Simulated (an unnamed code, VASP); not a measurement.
**Sc4BP3: VASP beside the unnamed code**

The input INCAR:

```
PREC     = Accurate       # precision mode
ENCUT    = 520            # plane-wave cutoff, eV
EDIFF    = 1E-6           # SCF threshold, eV
ISMEAR   = 0              # smearing method
SIGMA    = 0.1            # smearing width, eV
LREAL    = F              # projectors in reciprocal space
LASPH    = T              # aspherical terms in the spheres
NELM     = 150            # most SCF steps
ALGO     = Normal         # electronic algorithm
ISIF     = 2              # what is computed and relaxed
LWAVE    = F              # write WAVECAR
LCHARG   = F              # write CHGCAR
ISPIN    = 2              # spin polarisation
MAGMOM   = 1 1 1 1 0 0 0 0 # initial moments
LORBIT   = 11             # projections on sites
LMAXMIX  = 4              # l up to which the mixer works
GGA      = PE             # functional
NBANDS   = 45             # bands
```

The input KPOINTS:

```
regular mesh
0
Gamma
  4 4 4
```

File POSCAR:

```
Sc4BP3
1.0
    5.2765008597      0.0000000000      0.0000000000
    0.0000000000      3.8842615270      0.0000000000
   -0.0221673709      0.0000000000      6.7582093592
Sc B P
4 1 3
Direct
    0.2573702335      0.0000000000      0.6784229037
    0.7426297665      0.0000000000      0.3215770963
    0.7308849702      0.5000000000      0.8451283906
    0.2691150298      0.5000000000      0.1548716094
    0.5000000000      0.0000000000      0.0000000000
    0.0000000000      0.0000000000      0.0000000000
    0.5000000000      0.5000000000      0.5000000000
    0.0000000000      0.5000000000      0.5000000000
```

Input for the unnamed code:

```yaml
crystal:
  lattice:
    - [5.2765008597, 0.0, 0.0]
    - [0.0, 3.884261527, 0.0]
    - [-0.0221673709, 0.0, 6.7582093592]
  atoms:
    - { symbol: Sc, position: [0.2573702335, 0.0, 0.6784229037], spin: 1.0 }
    - { symbol: Sc, position: [0.7426297665, 0.0, 0.3215770963], spin: 1.0 }
    - { symbol: Sc, position: [0.7308849702, 0.5, 0.8451283906], spin: 1.0 }
    - { symbol: Sc, position: [0.2691150298, 0.5, 0.1548716094], spin: 1.0 }
    - { symbol: B, position: [0.5, 0.0, 0.0] }
    - { symbol: P, position: [0.0, 0.0, 0.0] }
    - { symbol: P, position: [0.5, 0.5, 0.5] }
    - { symbol: P, position: [0.0, 0.5, 0.5] }
basis:
  ecutwfc: 420
kpoints:
  mp_grid: { grid: [4, 4, 4] }
hamiltonian:
  xc: pbe
scf:
  occupations: { method: gaussian, width: 0.1 }
  lower_state_search: "off"
output:
  forces: true
  stress: true
  eigenvalues: true
  populations: true
magnetization:
  spin_polarized: true
```

Change from the starting cell: species swapped into the CrFe3As4 type (Pm, No. 6).

Alike in both runs: task single point; functional PBE; k mesh 4 × 4 × 4; occupations gaussian, width 0.1 eV; collinear spin.

```csv
,VASP,unnamed code
version,VASP 6.6.1,unnamed code
potentials or method,"VASP PAW PBE potentials, release 64 (Sc_sv, B, P)","scalar-relativistic, plane waves, PAW"
plane-wave cutoff (eV),520,420
valence electrons in the cell,62,62
```

The unnamed code gave:

```
gap on the k mesh at the Fermi level (eV)                     : none
pressure (GPa)                                                : 0.4
traceless stress, the component that is largest in VASP (GPa) : 1.57
rms of the force components (eV/Å)                            : 0.145
net moment per atom (μB)                                      : 0.00
```

Problem. Estimate VASP's values.

Solution. gap on the k mesh at the Fermi level (eV): none; pressure (GPa): 0.6; traceless stress, the component that is largest in VASP (GPa): 1.50; rms of the force components (eV/Å): 0.144; net moment per atom (μB): 0.00.

Atom by atom the forces differ by 0.001 eV/Å (rms over components). A gap of «none» marks a metal or a gap that the smearing closes. The functional is the same, so the differences come from potentials, cutoffs and numerics. The unnamed code's warnings: seeded moment not kept.

The k mesh is coarse, so the values compare programs but aren't converged.

Cost of the runs:

|  | VASP | unnamed code |
| --- | --- | --- |
| wall time | not given | 42 s |
| run on | 1 core | 1 thread |
| processor | Intel Xeon 8259CL | Arm Neoverse V2 |
| launch command | `mpirun -np 1 vasp_std > vasp.out` | `dft run input.yaml --threads 1 --pin off --max-ram 2560MiB --backend cpu --events-out ev --progress --plain --runs-dir out` |

Each run was timed once on a shared host, so it is rough. A time includes anything else that the run computed. The unnamed code was a development build. These times show the scale of the cost.
